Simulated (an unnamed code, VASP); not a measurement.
# Mg3Sb2 in VASP and in the unnamed code

File INCAR:

```
PREC = Accurate
ENCUT = 600
EDIFF = 1E-6
ISMEAR = 0
SIGMA = 0.01
LREAL = False
LASPH = True
NELM = 120
ALGO = Normal
ISIF = 2
LWAVE = False
LCHARG = True
GGA = PE
LELF = True
LVHAR = True
NBANDS = 16
GGA_COMPAT = False
```

The input KPOINTS:

```
regular mesh
0
Gamma
  12 12 6
```

File POSCAR:

```
Mg3Sb2
1.0
    4.5938670576      0.0000000000      0.0000000000
   -2.2969335288      3.9784055735      0.0000000000
    0.0000000000      0.0000000000      7.2742754166
Mg Sb
3 2
Direct
    0.3333333333      0.6666666667      0.6319625088
    0.6666666667      0.3333333333      0.3680374912
    0.0000000000      0.0000000000      0.0000000000
    0.3333333333      0.6666666667      0.2256274185
    0.6666666667      0.3333333333      0.7743725815
```

Input for the unnamed code:

```yaml
crystal:
  lattice:
    - [4.5938670597, 0.0, 0.0]
    - [-2.2969335298, 3.9784055753, 0.0]
    - [0.0, 0.0, 7.2742754274]
  atoms:
    - { symbol: Mg, position: [0.3333333333, 0.6666666667, 0.6319625079] }
    - { symbol: Mg, position: [0.6666666667, 0.3333333333, 0.3680374921] }
    - { symbol: Mg, position: [0.0, 0.0, 0.0] }
    - { symbol: Sb, position: [0.3333333333, 0.6666666667, 0.22562742] }
    - { symbol: Sb, position: [0.6666666667, 0.3333333333, 0.77437258] }
basis:
  ecutwfc: 420
kpoints:
  mp_grid: { grid: [12, 12, 6] }
hamiltonian:
  xc: pbe
scf:
  occupations: { method: gaussian, width: 0.01 }
output:
  forces: true
  stress: true
  eigenvalues: true
```

Alike in both runs: task single point; functional PBE; k mesh 12 × 12 × 6; occupations gaussian, width 0.01 eV; no spin polarisation.

|  | VASP | unnamed code |
| --- | --- | --- |
| version | VASP 6.6.1 | unnamed code |
| potentials or method | VASP PAW PBE potentials, release 64 (Mg, Sb) | scalar-relativistic, plane waves, PAW |
| plane-wave cutoff (eV) | 600 | 420 |
| valence electrons in the cell | 16 | 60 |

```csv
,VASP,unnamed code,unnamed code less VASP
gap on the k mesh at the Fermi level (eV),0.08,0.11,+0.025
least direct gap on the mesh (eV),1.02,1.03,+0.007
pressure (GPa),0.1,0.0,-0.04
rms of the force components (eV/Å),0.004,0.002,-0.0019
```

Atom by atom the forces differ by 0.006 eV/Å (rms over components). VASP's potentials hold 16 valence electrons a cell and the unnamed code's 60, so a difference there can come from the potentials and not from the codes.

Neither program's run includes spin-orbit coupling.

Time and hardware:

|  | VASP | unnamed code |
| --- | --- | --- |
| wall time | not given | 15 s |
| run on | 1 core | 1 thread |
| processor | Intel Xeon 6975P-C (Granite Rapids) | Intel Xeon Platinum 8488C (Sapphire Rapids) |
| launch command | `mpirun -np 1 vasp_std > vasp.out` | `dft run input.yaml --threads 1 --pin off --max-ram 2560MiB --backend cpu --events-out ev --progress --plain --runs-dir out` |

Each time is that of a single run on a shared host, so it is rough. A time includes anything else that the run computed. The unnamed code was a development build.
